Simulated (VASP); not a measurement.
# BaErB4 (R3m) in VASP: further runs

Runs on BaErB4. Level: PBE. Tasks: single point, relaxation of cell and atoms.

All numbers are computed with VASP 6.6.1; they aren't measurements. Logs are shortened: lines on timing, memory, paths and dates and some standing lists are left out, and cuts for length are marked.

### 1 The cell of the first run

Symmetry: R3m, No. 160, trigonal system. Conventional cell: a = 5.082 Å, b = 5.082 Å, c = 11.910 Å, α = 90.00°, β = 90.00°, γ = 120.00°. Within 3.8 Å of Ba (site symmetry 3m) lie 13 B at 2.92 to 3.09 Å and 3 Er at 2.99 Å. Within 3.2 Å of Er (site symmetry 3m) lie 9 B at 2.42 to 2.96 Å and 3 Ba at 2.99 Å. B (site symmetry m) has 2 Er at 2.42 to 2.52 Å and 7 B at 2.51 to 2.98 Å and 3 Ba at 2.92 to 2.93 Å within 3.2 Å. B (site symmetry 3m) has 9 B at 2.82 to 2.98 Å and 3 Er at 2.96 Å and 4 Ba at 3.01 to 3.09 Å within 3.7 Å.

The cell was generated, and may not be a known phase.

### 2 Single point, PBE

The input, INCAR:

```
PREC = Accurate
ENCUT = 500
EDIFF = 1E-6
ISMEAR = 0
SIGMA = 0.1
LREAL = F
LASPH = T
NELM = 200
ALGO = Normal
ISIF = 2
LWAVE = F
LCHARG = F
GGA = PE
NBANDS = 24
GGA_COMPAT = F
LMAXMIX = 6
```

The input, KPOINTS:

```
Automatic mesh
0
Gamma
  6 6 6
```

The input, POSCAR:

```
BaErB4
1.0
    2.5411624100      1.4671408000      3.9699238300
   -2.5411624100      1.4671408000      3.9699238300
    0.0000000000     -2.9342816100      3.9699238300
Ba Er B
1 1 4
Direct
    0.9980114100      0.9980114100      0.9980114100
    0.3795995700      0.3795995700      0.3795995700
    0.3775269400      0.3775269400      0.8720481400
    0.8720481400      0.3775269400      0.3775269400
    0.3775269400      0.8720481400      0.3775269400
    0.7452870000      0.7452870000      0.7452870000
```

Potentials or basis: VASP PAW PBE potentials, release 64 (Ba_sv, Er_3, B), 4f in core.

The run is started by

```sh
> cat potpaw_PBE.64/Ba_sv/POTCAR potpaw_PBE.64/Er_3/POTCAR potpaw_PBE.64/B/POTCAR > POTCAR
> mpirun -np 1 vasp_std > vasp.out
```

OUTCAR:

```text
PREC = Accurate
   ENCUT = 500
   EDIFF = 1E-6
   ISMEAR = 0
   LREAL = F
   LASPH = T
   NELM = 200
   ISIF = 2
   GGA = PE

 ion  position               nearest neighbor table
   1  0.998  0.998  0.998-   3 2.92   4 2.92   5 2.92   3 2.93   3 2.93   4 2.93   5 2.93   4 2.93
                             5 2.93   2 2.99   2 2.99   2 2.99   6 3.01   6 3.09   6 3.09   6 3.09
   2  0.380  0.380  0.380-   4 2.42   5 2.42   3 2.42   5 2.52   4 2.52   3 2.52   6 2.96   6 2.96
                             6 2.96   1 2.99   1 2.99   1 2.99
   3  0.378  0.378  0.872-   2 2.42   2 2.52   1 2.92   1 2.93   1 2.93
   4  0.872  0.378  0.378-   2 2.42   2 2.52   1 2.92   1 2.93   1 2.93
   5  0.378  0.872  0.378-   2 2.42   2 2.52   1 2.92   1 2.93   1 2.93
   6  0.745  0.745  0.745-   2 2.96   2 2.96   2 2.96   1 3.01   1 3.09   1 3.09   1 3.09

  LATTYP: Found a trigonal (rhomboedric) cell.
 ALAT       =     4.9366287826
 COS(alpha) =     0.4700512178

  Lattice vectors:

 A1 = (   2.5411624100,   1.4671408000,   3.9699238300)
 A2 = (  -2.5411624100,   1.4671408000,   3.9699238300)
 A3 = (   0.0000000000,  -2.9342816100,   3.9699238300)

Analysis of symmetry for initial positions (statically):
=====================================================================
 Subroutine PRICEL returns:
 Original cell was already a primitive cell.

 Routine SETGRP: Setting up the symmetry group for a
 trigonal (rhombohedral) supercell.

 Subroutine GETGRP returns: Found  6 space group operations
 (whereof  6 operations were pure point group operations)
 out of a pool of 12 trial point group operations.

The static configuration has the point symmetry C_3v.

Analysis of symmetry for dynamics (positions and initial velocities):
=====================================================================
 Subroutine PRICEL returns:
 Original cell was already a primitive cell.

 Routine SETGRP: Setting up the symmetry group for a
 trigonal (rhombohedral) supercell.

 Subroutine GETGRP returns: Found  6 space group operations
 (whereof  6 operations were pure point group operations)
 out of a pool of 12 trial point group operations.

The dynamic configuration has the point symmetry C_3v.

 Subroutine INISYM returns: Found  6 space group operations
 (whereof  6 operations are pure point group operations),
 and found     1 'primitive' translations

----------------------------------------------------------------------------------------

[... 97 lines left out ...]
   LASPH  =      T    aspherical Exc in radial PAW
   ENCUT  =  500.0 eV  36.75 Ry    6.06 a.u.   9.00  9.00  9.00*2*pi/ulx,y,z
   NELM   =    200;   NELMIN=  2; NELMDL= -5     # of ELM steps
   EDIFF  = 0.1E-05   stopping-criterion for ELM
   LREAL  =      F    real-space projection
   EDIFFG = 0.1E-04   stopping-criterion for IOM
   NSW    =      0    number of steps for IOM
   IBRION =     -1    ionic relax: 0-MD 1-quasi-New 2-CG
   NFREE  =      0    steps in history (QN), initial steepest desc. (CG)
   ISIF   =      2    stress and relaxation
   ISYM   =      2    0-nonsym 1-usesym 2-fastsym
   POTIM  = 0.5000    time-step for ionic-motion
   TEBEG  =    0.0;   TEEND  =   0.0 temperature during run
   PSTRESS=    0.0 pullay stress
   NELECT =      31.0000    total number of electrons
   NUPDOWN=      -1.0000    fix difference up-down
   EMIN   =  10.00;   EMAX   =-10.00  energy-range for DOS
   EFERMI =   0.00;   METHOD = LEGACY
   ISMEAR =     0;   SIGMA  =   0.10  broadening in eV -4-tet -1-fermi 0-gaus
   EFERMI_NEDOS =   21; number of points for ismear=-14 and -15
   IALGO  =     38    algorithm
   IMIX   =      4    mixing-type and parameters
     AMIX     =   0.40;   BMIX     =  1.00
     AMIX_MAG =   1.60;   BMIX_MAG =  1.00
  volume/ion in A,a.u.               =      14.80        99.88
  Fermi-wavevector in a.u.,A,eV,Ry     =   1.152700  2.178287 18.078287  1.328717
  Thomas-Fermi vector in A             =   2.289349
   LORBIT       =      0    0 simple, 1 ext, 2 COOP (PROOUT), +10 PAW based schemes
   GGA     = PE    functional components
   LHFCALC =     F    Hartree Fock is set to
   AEXX    =    0.0000 exact exchange contribution
   IVDW    =     0    specifies the selected vdW correction
   LEPSILON=     F    determine dielectric tensor
   LRPA    =     F    only Hartree local field effects (RPA)
 non-spin polarized calculation
 Gauss-broadening in eV      SIGMA  =   0.10
  energy-cutoff  :      500.00
  volume of cell :       88.81
 maximum number of plane-waves:      2300
   NGX = 17   NGY = 17   NGZ = 17

 number of electron      31.0000000 magnetization

 Free energy of the ion-electron system (eV)
  ---------------------------------------------------
  ext. energy  EPLUGINS =         0.00000000
  ---------------------------------------------------
  free energy    TOTEN  =       -23.99512898 eV

  energy without entropy =      -23.97457162  energy(sigma->0) =      -23.98485030

 E-fermi :   4.2527     XC(G=0): -10.8988

 val. band max:        4.2339097901   @ k =  -0.3333  -0.3333   0.1667
 cond. band min:       4.2545362536   @ k =   0.5000   0.5000  -0.0000
 fundamental gap:      0.0206264636
 Fermi energy:         4.2527351839

 k-point     1 :       0.0000    0.0000    0.0000
  band No.  band energies     occupation
      1     -22.8151      2.00000
      2     -19.3985      2.00000
      3     -19.3985      2.00000
      4     -19.1348      2.00000
      5      -8.4108      2.00000
      6      -8.4108      2.00000
[... 637 lines left out ...]
     23       8.2937      0.00000
     24       9.1794      0.00000

 [... further k-points ...]
[... 5 lines left out ...]
  --------------------------------------------------------------------------------------
  -------------------------------------------------------------------------------------
  Total        2.4485951      2.4485951      5.2232641     -0.0000000     -0.0000000      0.0000000
  in kB       44.1763592     44.1763593     94.2355843     -0.0000000     -0.0000001      0.0000000
  external PRESSURE =      60.8627676 kB  Pullay stress =       0.0000000 kB

 VOLUME and BASIS-vectors are now :
 -----------------------------------------------------------------------------
  energy-cutoff  :      500.00
  volume of cell :       88.81
      direct lattice vectors                 reciprocal lattice vectors
     2.541162410  1.467140800  3.969923830     0.196760348  0.113599640  0.083964667
    -2.541162410  1.467140800  3.969923830    -0.196760348  0.113599640  0.083964667
     0.000000000 -2.934281610  3.969923830     0.000000000 -0.227199279  0.083964667

 POSITION                                       TOTAL-FORCE (eV/Angst)
 -----------------------------------------------------------------------------------
      0.00000     -0.00000     11.88609         0.000000      0.000000     -0.871812
      0.00000     -0.00000      4.52094         0.000000     -0.000000      0.037345
      0.00000     -1.45106      6.45947         0.000000      0.432947      0.745452
      1.25666      0.72553      6.45947        -0.374943     -0.216473      0.745452
     -1.25666      0.72553      6.45947         0.374943     -0.216473      0.745452
      0.00000     -0.00000      8.87620         0.000000      0.000000     -1.401889
 -----------------------------------------------------------------------------------
    total drift:                                0.000000      0.000000     -0.000241

  FREE ENERGIE OF THE ION-ELECTRON SYSTEM (eV)
  ---------------------------------------------------
  free  energy   TOTEN  =       -23.9951289755 eV

  energy  without entropy=      -23.9745716214  energy(sigma->0) =      -23.98485030
```

Wall time 73 s (1 thread of Intel Xeon Platinum 8375C at 2.90GHz (Ice Lake), shared host); peak memory 0.24 GiB.

Results:

```yaml
Free_energy: -23.9951 eV
Pressure: 6.1 GPa
Largest_force: 1.402 eV/Å
Band_gap_on_the_k_mesh: zero (an odd number of electrons rules out a gap without spin polarisation)
```

Forces in eV/Å, atoms in the order of the input:
```
Ba   0.000  0.000 -0.872
Er   0.000  0.000  0.037
B    0.000  0.433  0.745
B   -0.375 -0.216  0.745
B    0.375 -0.216  0.745
B    0.000  0.000 -1.402
```

Stress tensor (GPa, compression positive):
```
4.42 0.00 0.00
0.00 4.42 0.00
0.00 0.00 9.42
```

Caveat: the stress differs along the axes, from 4 to 9 GPa; spin-orbit coupling is left out, which moves the levels of the heavy elements; the 4f electrons are frozen in the core, so they carry no moment and show no levels; an odd number of electrons without spin polarisation forces a metal; a magnetic or distorted state may lie lower. Spin polarisation is off, so any magnetic state and its effect on volume and gap are missing.

### 3 Single point, PBE

This run uses another cell than the first one, of 16.74 Å³/atom.

INCAR is that of step 2.

KPOINTS is that of step 2.

The input, POSCAR:

```
BaErB4
1.0
    2.8608179525      1.6516940135      3.5425331508
   -2.8608179525      1.6516940135      3.5425331508
    0.0000000000     -3.3033880314      3.5425331487
Ba Er B
1 1 4
Direct
    0.9953870405      0.9953870405      0.9953870405
    0.3485875833      0.3485875833      0.3485875833
    0.4665867539      0.4665867539      0.7772470581
    0.7772470581      0.4665867539      0.4665867539
    0.4665867539      0.7772470581      0.4665867539
    0.6956048102      0.6956048102      0.6956048102
```

Potentials or basis: VASP PAW PBE potentials, release 64 (Ba_sv, Er_3, B), 4f in core.

The run is started by

```sh
> cat potpaw_PBE.64/Ba_sv/POTCAR potpaw_PBE.64/Er_3/POTCAR potpaw_PBE.64/B/POTCAR > POTCAR
> mpirun -np 1 vasp_std > vasp.out
```

Wall time 84 s (1 thread of Intel Xeon Platinum 8375C at 2.90GHz (Ice Lake), shared host); peak memory 0.25 GiB.

The run converged. Its results:

```
Free energy            : -30.5293 eV
Pressure               : 0.9 GPa
Largest force          : 0.047 eV/Å
Band gap on the k mesh : zero (an odd number of electrons rules out a gap without spin polarisation)
```

Forces in eV/Å, atoms in the order of the input:
```
Ba   0.000  0.000  0.011
Er   0.000  0.000 -0.008
B    0.000  0.002 -0.017
B   -0.002 -0.001 -0.017
B    0.002 -0.001 -0.017
B    0.000  0.000  0.047
```

Stress tensor (GPa, compression positive):
```
1.05 0.00 0.00
0.00 1.05 0.00
0.00 0.00 0.63
```

Levels at points of the mesh, in eV from the Fermi level:
```
           k point  band 12  band 13  band 14  band 15  band 16  band 17  band 18  band 19
(0.00, 0.00, 0.00)    -4.01    -1.02    -1.02    -0.80    -0.80     0.11     3.38     3.38
(0.50, 0.00, 0.00)    -2.32    -1.72    -0.97    -0.69    -0.21     0.80     1.93     2.62
(0.50, 0.50, 0.00)    -2.11    -1.83    -1.24    -0.10     0.26     0.40     2.50     2.96
(0.50, 0.50, 0.50)    -2.07    -0.31    -0.31     0.15     0.15     0.18     2.62     3.72
```

Caveat: spin-orbit coupling is left out, which moves the levels of the heavy elements; the 4f electrons are frozen in the core, so they carry no moment and show no levels; an odd number of electrons without spin polarisation forces a metal; a magnetic or distorted state may lie lower. Spin polarisation is off, so any magnetic state and its effect on volume and gap are missing.

(Part 1 of 2 ends here.)

The gap in the log of VASP goes by the Fermi energy; the results here count the filled bands.